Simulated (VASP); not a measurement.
**Yb3BP3: relaxation of cell and atoms with PBE**

Yb3BP3:

```xyz
7
Lattice="5.1955 0.0000 0.0000 0.0000 5.1955 0.0000 0.0000 0.0000 5.1955" Properties=species:S:1:pos:R:3 pbc="T T T"
Yb    2.5978    2.5978    0.0000
Yb    0.0000    2.5978    2.5978
Yb    2.5978    0.0000    2.5978
B     2.5978    2.5978    2.5978
P     2.5978    0.0000    0.0000
P     0.0000    2.5978    0.0000
P     0.0000    0.0000    2.5978
```

The cell was generated, and may not be a known phase.

- Program: VASP 6.6.1
- Task: relaxation of cell and atoms
- Functional: PBE
- Potentials or basis: VASP PAW PBE potentials, release 64 (Yb, B, P)
- Cutoff: 600 eV
- k mesh: 4 × 4 × 4
- Occupations: gaussian, width 0.1 eV
- Spin: no spin polarisation
- Dipole correction: no
- Further INCAR settings: ALGO = Normal; EDIFF = 1e-06; IBRION = 2; EDIFFG = -0.04; NSW = 90; ISIF = 3

- Relaxed volume: 23.24 Å³/atom
- Relaxed cell: a = 5.459 Å, b = 5.459 Å, c = 5.459 Å, α = 90.00°, β = 90.00°, γ = 90.00°
- Space group after relaxing (to 0.1 Å): Pm-3m (No. 221)
- Energy gained by relaxing: 91.9 meV/atom
- Ionic steps: 3
- Pressure after relaxing: -0.2 GPa
- Band gap on the k mesh: zero (bands 45 and 46 overlap by 1.04 eV)

Step by step:
| step | energy change (eV) | largest force (eV/Å) | pressure (GPa) | volume (Å³) |
| --- | --- | --- | --- | --- |
| 1 | 0.0000 | 0.0000 | 10.67 | 140.24 |
| 2 | -0.5898 | 0.0000 | -1.20 | 169.09 |
| 3 | -0.6435 | 0.0000 | -0.20 | 162.67 |

Final structure:
```
Yb B P
1.0
     5.45890    0.00000    0.00000
     0.00000    5.45890    0.00000
     0.00000    0.00000    5.45890
Yb B P
3 1 3
Direct
  0.50000 0.50000 0.00000
  0.00000 0.50000 0.50000
  0.50000 0.00000 0.50000
  0.50000 0.50000 0.50000
  0.50000 0.00000 0.00000
  0.00000 0.50000 0.00000
  0.00000 0.00000 0.50000
```

Levels at points of the mesh, in eV from the Fermi level:
```tsv
k point	band 41	band 42	band 43	band 44	band 45	band 46	band 47	band 48	band 49	band 50
(0.00, 0.00, 0.00)	0.39	0.39	0.39	0.80	0.80	0.80	1.32	1.32	1.32	2.09
(0.50, 0.00, 0.00)	-0.38	-0.37	-0.34	-0.18	0.08	0.45	0.45	1.23	1.23	1.79
(0.50, 0.50, 0.00)	-0.38	-0.35	-0.32	-0.28	-0.28	-0.15	-0.09	-0.09	1.12	4.88
(0.50, 0.50, 0.50)	-0.39	-0.39	-0.39	-0.38	-0.23	-0.23	-0.23	0.72	0.72	5.68
```

Wall time 46 min on 1 thread of Intel Xeon 8259CL, on a shared host, peak memory 0.34 GiB.

Caveat: the volume moved by over 15 % at a fixed basis, so the end points are rough; spin-orbit coupling is left out, which moves the levels of the heavy elements. Spin polarisation is off, so any magnetic state and its effect on volume and gap are missing.
